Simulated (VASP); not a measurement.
CaSiI6:

```
Ca Si I
1.0
     0.03928    5.69975    5.70679
     5.71280    0.04498    5.70109
     5.78309    5.76433   -0.02531
Ca Si I
1 1 6
Direct
  0.49324 0.47776 0.51532
  0.97207 0.99582 0.03375
  0.73798 0.25285 0.22444
  0.23663 0.76120 0.77661
  0.24412 0.77499 0.25232
  0.77020 0.24801 0.74646
  0.25278 0.23236 0.75505
  0.78938 0.77288 0.25275
```

| Property | Result |
| --- | --- |
| Program | VASP 6.6.1 |
| Task | relaxation of cell and atoms |
| Functional | PBEsol |
| Potentials or basis | VASP PAW PBE potentials, release 64 (Ca_sv, Si, I) |
| Cutoff | 600 eV |
| k mesh | 4 × 4 × 4 |
| Occupations | fermi-dirac, width 0.05 eV |
| Spin | no spin polarisation |

At the start: pressure 1.1 GPa; volume 46.74 Å³/atom.

Task: How do energy, volume and symmetry change on relaxing?

Result: Over 68 steps the energy falls by 241.0 meV/atom and the volume is 35.57 Å³/atom (-23.9 %); space group P1 (No. 1, to 0.1 Å) before, R-3 (No. 148, to 0.1 Å).

Step by step:
| step | energy change (eV) | largest force (eV/Å) | pressure (GPa) | volume (Å³) |
| --- | --- | --- | --- | --- |
| 1 | 0.0000 | 2.4072 | 1.08 | 373.90 |
| 3 | -0.3778 | 0.6097 | -0.47 | 388.59 |
| 5 | -0.5446 | 0.2562 | 0.35 | 372.46 |
| 7 | -0.5652 | 0.1827 | 0.02 | 377.59 |
| 9 | -0.5751 | 0.1539 | -0.08 | 378.48 |
| 11 | -0.5859 | 0.3723 | 0.37 | 366.75 |
| 13 | -0.6010 | 0.2369 | 0.13 | 371.62 |
| 15 | -0.6424 | 0.3946 | -0.09 | 372.09 |
| 17 | -0.6364 | 1.1612 | -0.86 | 373.87 |
| 19 | -0.6837 | 0.7701 | -0.49 | 372.62 |
| 21 | -0.7294 | 0.8725 | -0.52 | 369.52 |
| 23 | -0.8371 | 1.3082 | -0.75 | 357.25 |
| 25 | -1.0427 | 1.0048 | -0.12 | 332.68 |
| 27 | -1.2867 | 0.3869 | 0.19 | 329.32 |
| 29 | -1.3257 | 0.2361 | -0.02 | 332.16 |
| 31 | -1.3714 | 0.2443 | -0.09 | 332.38 |
| 33 | -1.4090 | 0.3145 | 0.37 | 325.10 |
| 35 | -1.5130 | 0.3227 | -0.03 | 323.30 |
| 37 | -1.5326 | 0.4168 | -0.28 | 321.99 |
| 39 | -1.6329 | 0.6288 | 0.44 | 303.44 |
| 41 | -1.6843 | 0.3783 | 0.02 | 301.17 |
| 43 | -1.7487 | 0.2420 | 0.00 | 301.70 |
| 45 | -1.8015 | 0.2260 | -0.14 | 302.15 |
| 47 | -1.8510 | 0.2865 | 0.34 | 291.99 |
| 49 | -1.8710 | 0.2476 | -0.29 | 293.25 |
| 51 | -1.9009 | 0.1879 | 0.10 | 285.78 |
| 53 | -1.9141 | 0.1108 | -0.18 | 287.10 |
| 55 | -1.9196 | 0.0966 | 0.16 | 283.72 |
| 57 | -1.9239 | 0.0549 | -0.02 | 284.38 |
| 59 | -1.9258 | 0.0486 | -0.01 | 283.78 |
| 61 | -1.9269 | 0.0268 | 0.08 | 283.12 |
| 63 | -1.9274 | 0.0321 | -0.02 | 284.15 |
| 65 | -1.9278 | 0.0138 | 0.00 | 284.24 |
| 67 | -1.9279 | 0.0129 | 0.00 | 284.39 |
| 68 | -1.9280 | 0.0076 | -0.01 | 284.54 |

Final structure:
```
CELL_PARAMETERS angstrom
-0.46741 5.44831 5.46568
5.00415 0.00009 5.00143
4.98905 5.00768 0.00292
ATOMIC_POSITIONS crystal
Ca 0.49970 0.50173 0.50684
Si 0.99969 0.00182 0.00711
I 0.76813 0.40294 0.05648
I 0.23165 0.60106 0.95737
I 0.23178 0.95199 0.22599
I 0.76703 0.05168 0.78879
I 0.23149 0.22044 0.60600
I 0.76691 0.78419 0.40810
```

Caveat: the volume moved by over 15 % at a fixed basis, so the end points are rough; the PAW data sets were made with another functional, which shifts forces and pressure a little.

Cost: the PBEsol cell relaxation behind this (8 atoms in its input) took 2.2 h on 2 MPI ranks of Intel Xeon 6975P-C (Granite Rapids). The command was `mpirun -np 2 vasp_std > vasp.out`. The host was shared with other jobs.
